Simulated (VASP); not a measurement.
# SiMo3 in VASP: single point with PBE

Aim: the single point of SiMo3 with PBE.

All numbers are computed with VASP 6.6.1; they aren't measurements. Logs are shortened: lines on timing, memory, paths and dates and some standing lists are left out, and cuts for length are marked.

## 1. The cell of the first run

The cell holds a disordered packing, 12 atoms: a = 5.138 Å, b = 6.763 Å, c = 5.554 Å, α = 81.79°, β = 102.78°, γ = 105.31°.

## 2. Single point, PBE

File INCAR:

```
SYSTEM = SiMo3
PREC = Accurate
ENCUT = 520
EDIFF = 1E-6
ISMEAR = 0
SIGMA = 0.1
LREAL = .False.
LASPH = .True.
NELM = 100
ALGO = Normal
ISIF = 2
LWAVE = .False.
LCHARG = .False.
GGA = PE
ISYM = 0
NBANDS = 81
```

File KPOINTS:

```
Automatic mesh
0
Gamma
  2 2 2
  0.5 0.5 0.5
```

File POSCAR:

```
SiMo3
1.0
    5.0573414663     -0.7328722664     -0.5299536258
   -0.8042663417      6.7055444758      0.3609970340
   -0.6086280364      0.4307610385      5.5037250282
Si Mo
3 9
Direct
    0.1517894469      0.6580437229      0.1407312631
    0.1323919834      0.6610713231      0.6599025005
    0.9469793979      1.0161921378      0.0912802301
    0.2889956339      0.3429874742      0.9633444476
    0.2792143605      0.3384882009      0.4547438221
    0.7746399361      0.3236432094      0.7157097240
   -0.0655556369      0.0108687392      0.6080433967
    0.4265520157      0.9880400966     -0.0906516222
    0.7001737803      0.6736832901      0.3057123134
    0.7757487560      0.3202453126      0.2110175189
    0.6444912516      0.6695297283      0.7996783686
    0.3921473995      0.9754800359      0.4050234601
```

Potentials or basis: VASP PAW PBE potentials, release 64 (Si, Mo_sv).

The run is started by

```bash
$ cat potpaw_PBE.64/Si/POTCAR potpaw_PBE.64/Mo_sv/POTCAR > POTCAR
$ mpirun -np 1 vasp_std > vasp.out
```

OUTCAR:

```text
SYSTEM = SiMo3
   PREC = Accurate
   ENCUT = 520
   EDIFF = 1E-6
   ISMEAR = 0
   LREAL = .False.
   LASPH = .True.
   NELM = 100
   ISIF = 2
   GGA = PE
   ISYM = 0

 ion  position               nearest neighbor table
   1  0.152  0.658  0.141-  10 2.62   8 2.64  12 2.64   2 2.65   5 2.70   9 2.71   9 2.74   4 2.78
                             3 2.84  11 2.88   2 2.91
   2  0.132  0.661  0.660-   6 2.55  11 2.56  12 2.60   9 2.63   1 2.65   8 2.70   4 2.72   7 2.77
                            11 2.80   1 2.91   5 2.93
   3  0.947  0.016  0.091-   4 2.56   9 2.59  12 2.60   8 2.61  10 2.66   7 2.68   1 2.84   7 2.88
                             6 2.89   8 2.92  11 2.93   5 3.08
   4  0.289  0.343  0.963-   3 2.56  10 2.61  11 2.66   6 2.67   2 2.72   5 2.74   8 2.75   1 2.78
                             5 2.82   7 3.13   6 3.14   9 3.17  10 3.19  12 3.29
   5  0.279  0.338  0.455-   7 2.61  10 2.62   6 2.66   1 2.70  12 2.73   4 2.74   4 2.82   9 2.86
                             2 2.93   3 3.08  11 3.10  10 3.18   6 3.21   8 3.31
   6  0.775  0.324  0.716-   2 2.55   7 2.65   5 2.66   4 2.67  11 2.72   8 2.74  10 2.75  10 2.81
                             3 2.89   9 3.08  12 3.10   4 3.14   5 3.21
   7  0.934  0.011  0.608-   5 2.61  11 2.62   6 2.65   3 2.68  12 2.73   8 2.73   2 2.77   9 2.87
                             3 2.88  12 2.90  10 2.95   4 3.13   8 3.36
   8  0.427  0.988  0.909-   3 2.61   1 2.64   2 2.70   7 2.73   6 2.74   4 2.75  12 2.78  12 2.79
                            11 2.87   3 2.92  10 2.95   9 3.20   5 3.31   7 3.36
   9  0.700  0.674  0.306-   3 2.59   2 2.63  10 2.66   1 2.71   1 2.74  11 2.76  11 2.82   5 2.86
                             7 2.87  12 3.06   6 3.08   4 3.17   8 3.20
  10  0.776  0.320  0.211-   4 2.61   1 2.62   5 2.62   3 2.66   9 2.66   6 2.75   6 2.81  12 2.88
                             8 2.95   7 2.95  11 3.14   5 3.18   4 3.19
  11  0.644  0.670  0.800-   2 2.56   7 2.62   4 2.66   6 2.72   9 2.76   2 2.80   9 2.82   8 2.87
                             1 2.88   3 2.93   5 3.10  12 3.10  10 3.14
  12  0.392  0.975  0.405-   3 2.60   2 2.60   1 2.64   7 2.73   5 2.73   8 2.78   8 2.79  10 2.88
                             7 2.90   9 3.06   6 3.10  11 3.10   4 3.29

IMPORTANT INFORMATION: All symmetrisations will be switched off!
NOSYMM: (Re-)initialisation of all symmetry stuff for point group C_1.

----------------------------------------------------------------------------------------

                                     Primitive cell

  volume of cell :     180.7949

  direct lattice vectors                    reciprocal lattice vectors
     5.057341466 -0.732872266 -0.529953626     0.203268841  0.023268067  0.020657307
    -0.804266342  6.705544476  0.360997034     0.021047298  0.152170622 -0.009582455
    -0.608628036  0.430761039  5.503725028     0.018192233 -0.007740602  0.184312742

  length of vectors
     5.137572901  6.763245517  5.554005072     0.205636448  0.153917869  0.185370066

  position of ions in fractional coordinates (direct lattice)
     0.151789447  0.658043723  0.140731263
     0.132391983  0.661071323  0.659902501
     0.946979398  0.016192138  0.091280230
[... 99 lines left out ...]
   LORBIT       =      0    0 simple, 1 ext, 2 COOP (PROOUT), +10 PAW based schemes
   GGA     = PE    functional components
   LHFCALC =     F    Hartree Fock is set to
   AEXX    =    0.0000 exact exchange contribution
   IVDW    =     0    specifies the selected vdW correction
   LEPSILON=     F    determine dielectric tensor
   LRPA    =     F    only Hartree local field effects (RPA)
 non-spin polarized calculation
 Gauss-broadening in eV      SIGMA  =   0.10
  energy-cutoff  :      520.00
  volume of cell :      180.79
 maximum number of plane-waves:      4876
 NGX is ok and might be reduce to    40

 number of electron     137.9999993 magnetization

 Free energy of the ion-electron system (eV)
  ---------------------------------------------------
  ext. energy  EPLUGINS =         0.00000000
  ---------------------------------------------------
  free energy    TOTEN  =      -115.55469454 eV

  energy without entropy =     -115.51727704  energy(sigma->0) =     -115.53598579

 E-fermi :  12.0641     XC(G=0): -12.9490

 val. band max:       12.0453187118   @ k =  -0.2500   0.2500   0.2500
 cond. band min:      12.0860579408   @ k =   0.2500   0.2500   0.2500
 fundamental gap:      0.0407392290
 Fermi energy:        12.0640973347

 k-point     1 :       0.2500    0.2500    0.2500
  band No.  band energies     occupation
      1     -48.8969      2.00000
      2     -48.8345      2.00000
      3     -48.8085      2.00000
      4     -48.7715      2.00000
      5     -48.7042      2.00000
      6     -48.6804      2.00000
[... 325 lines left out ...]
     80      14.0369      0.00000
     81      14.1572      0.00000

------------------------ aborting loop because EDIFF is reached ----------------------------------------

  FORCE on cell =-STRESS in cart. coord.  units (eV):
  Direction    XX          YY          ZZ          XY          YZ          ZX
  --------------------------------------------------------------------------------------
  -------------------------------------------------------------------------------------
  Total        0.4235722      0.5278436      0.2954625     -0.1320556      0.0781489     -0.0162277
  in kB        3.7536337      4.6776714      2.6183446     -1.1702568      0.6925440     -0.1438070
  external PRESSURE =       3.6832166 kB  Pullay stress =       0.0000000 kB

 VOLUME and BASIS-vectors are now :
 -----------------------------------------------------------------------------
  energy-cutoff  :      520.00
  volume of cell :      180.79
      direct lattice vectors                 reciprocal lattice vectors
     5.057341466 -0.732872266 -0.529953626     0.203268841  0.023268067  0.020657307
    -0.804266342  6.705544476  0.360997034     0.021047298  0.152170622 -0.009582455
    -0.608628036  0.430761039  5.503725028     0.018192233 -0.007740602  0.184312742

 POSITION                                       TOTAL-FORCE (eV/Angst)
 -----------------------------------------------------------------------------------
      0.15276      4.36192      0.93166         0.021632      0.005034     -0.013479
     -0.26376      4.62008      3.80041        -0.031454     -0.009604      0.029521
      4.72062     -0.54612      0.00637        -0.000422     -0.002780     -0.000626
      0.59938      2.50309      5.27265        -0.027469     -0.015216     -0.005347
      0.86308      2.26101      2.47701         0.010115      0.024417      0.016448
      3.22172      1.91079      3.64538         0.004303      0.018330     -0.000863
      4.34699     -0.35003      2.85522         0.007763     -0.006492     -0.004117
      0.80912      6.70445      5.13543         0.026847      0.003089     -0.003703
      2.81313      4.13596      1.55469        -0.008821     -0.004057      0.001561
      3.53723      1.66979      0.86588        -0.002949     -0.002946     -0.001271
      2.23423      4.36170      4.30136         0.025495      0.000317      0.003066
      0.95217      6.42820      2.37346        -0.025040     -0.010091     -0.021189
 -----------------------------------------------------------------------------------
    total drift:                                0.000618      0.000257      0.000565

  FREE ENERGIE OF THE ION-ELECTRON SYSTEM (eV)
  ---------------------------------------------------
  free  energy   TOTEN  =      -115.5546945439 eV

  energy  without entropy=     -115.5172770351  energy(sigma->0) =     -115.53598579
```

stdout:

```text
POSCAR found type information on POSCAR SiMo
 POSCAR found :  2 types and      12 ions
 scaLAPACK will be used
 LDA part: xc-table for (Slater+PW92), standard interpolation
 POSCAR, INCAR and KPOINTS ok, starting setup
 FFT: planning ... GRIDC
 FFT: planning ... GRID_SOFT
 FFT: planning ... GRID
 WAVECAR not read
 entering main loop
```

Run time: 65 s. Hardware: 1 thread of AMD EPYC 9R45 (Zen 5), shared host; peak memory 0.22 GiB.

What came out:

```yaml
Free_energy: -115.5547 eV
Pressure: 0.4 GPa
Largest_force: 0.044 eV/Å
Band_gap_on_the_k_mesh: 0.04 eV (least direct gap 0.19 eV)
```

Forces in eV/Å, atoms in the order of the input:
```
Si   0.022  0.005 -0.013
Si  -0.031 -0.010  0.030
Si   0.000 -0.003 -0.001
Mo  -0.027 -0.015 -0.005
Mo   0.010  0.024  0.016
Mo   0.004  0.018 -0.001
Mo   0.008 -0.006 -0.004
Mo   0.027  0.003 -0.004
Mo  -0.009 -0.004  0.002
Mo  -0.003 -0.003 -0.001
Mo   0.025  0.000  0.003
Mo  -0.025 -0.010 -0.021
```

Stress tensor (GPa, compression positive):
```
 0.38 -0.12 -0.01
-0.12  0.47  0.07
-0.01  0.07  0.26
```

Caveat: the k points lie up to 0.65 Å⁻¹ apart.
